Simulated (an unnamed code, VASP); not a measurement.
One calculation of Cs2BaP2, two programs

```
Cs Ba P
1.0
     5.15067    0.00000    0.00000
    -2.57533    4.46061    0.00000
     0.00000    0.00000    8.25816
Cs Ba P
2 1 2
Direct
  0.33333 0.66667 0.36944
  0.66667 0.33333 0.63056
  0.00000 0.00000 0.00000
  0.33333 0.66667 0.76793
  0.66667 0.33333 0.23207
```

Alike in both runs: task single point; functional PBE; k mesh 6 × 6 × 2; occupations gaussian, width 0.1 eV; no spin polarisation.

|  | VASP | unnamed code |
| --- | --- | --- |
| version | VASP 6.6.1 | unnamed code |
| potentials or method | VASP PAW PBE potentials, release 64 (Cs_sv, Ba_sv, P) | scalar-relativistic, plane waves, PAW |
| plane-wave cutoff (eV) | 520 | 420 |
| valence electrons in the cell | 38 | 38 |

|  | VASP | unnamed code | unnamed code less VASP |
| --- | --- | --- | --- |
| gap on the k mesh at the Fermi level (eV) | none | none | - |
| pressure (GPa) | 3.1 | 2.9 | -0.23 |
| traceless stress, the component that is largest in VASP (GPa) | -0.16 | -0.17 | -0.010 |
| rms of the force components (eV/Å) | 0.452 | 0.451 | -0.0013 |

Atom by atom the forces differ by 0.004 eV/Å (rms over components). A gap of «none» marks a metal or a gap that the smearing closes. The functional is the same, so the differences come from potentials, cutoffs and numerics.

The k mesh is coarse, so the values compare programs but aren't converged. Spin-orbit coupling is off throughout.

Time and hardware:

- unnamed code: 5.1 s of wall time on 1 thread of an Arm Neoverse V2, started by `dft run input.yaml --threads 1 --pin off --max-ram 2560MiB --backend cpu --events-out ev --progress --plain --runs-dir out`.

Each time is that of a single run on a shared host, so it is rough. A time includes anything else that the run computed. The unnamed code was a development build.
